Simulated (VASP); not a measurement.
Here is a VASP 6.6.1 calculation.

Contents of INCAR:

```
PREC     = Accurate       # precision mode
ENCUT    = 750            # plane-wave cutoff, eV
EDIFF    = 1E-7           # SCF threshold, eV
ISMEAR   = 0              # smearing method
SIGMA    = 0.1            # smearing width, eV
LREAL    = False          # projectors in reciprocal space
LASPH    = True           # aspherical terms in the spheres
NELM     = 120            # most SCF steps
ALGO     = Normal         # electronic algorithm
ISIF     = 3              # what is computed and relaxed
LWAVE    = False          # write WAVECAR
LCHARG   = False          # write CHGCAR
GGA      = PS             # functional
IBRION   = 2              # ionic algorithm
NSW      = 80             # ionic steps
EDIFFG   = -0.03          # ionic threshold
GGA_COMPAT= False        
NELMIN   = 4
```

The input KPOINTS:

```
regular mesh
0
Gamma
  6 6 4
```

POSCAR

```
Li
1.0
    3.1110000000      0.0000000000      0.0000000000
   -1.5555000000      2.6942050312      0.0000000000
    0.0000000000      0.0000000000      5.0930000000
Li
2
Direct
    0.3333333333      0.6666666667      0.2500000000
    0.6666666667      0.3333333333      0.7500000000
```

Potentials or basis: VASP PAW PBE potentials, release 64 (Li_sv).

The run is started by

```console
$ cat potpaw_PBE.64/Li_sv/POTCAR > POTCAR
$ mpirun -np 1 vasp_std > vasp.out
```

Q: Predict the relaxed cell.

A: a = 3.091 Å, b = 3.091 Å, c = 4.878 Å, α = 90.00°, β = 90.00°, γ = 120.00°.

Q: Estimate the space group after relaxing (to 0.1 Å).

A: P6_3/mmc (No. 194).

Q: Predict the relaxed volume.

A: 20.18 Å³/atom.

Step by step:
| step | energy change (eV) | largest force (eV/Å) | pressure (GPa) | volume (Å³) |
| --- | --- | --- | --- | --- |
| 1 | 0.0000 | 0.0000 | -0.76 | 42.69 |
| 2 | -0.0048 | 0.0000 | -0.59 | 42.06 |
| 3 | -0.0103 | 0.0000 | -0.18 | 40.75 |
| 4 | -0.0106 | 0.0000 | -0.04 | 40.36 |

Caveat: the k points lie up to 0.39 Å⁻¹ apart in the final cell, too coarse for converged energies and pressures of a metal; the PAW data sets were made with another functional, which shifts forces and pressure a little.

Cost: the PBEsol cell relaxation behind this (2 atoms in its input) took 25 s of wall time on one MPI rank of Intel Xeon (Emerald Rapids). The host was shared, so the time is rough.
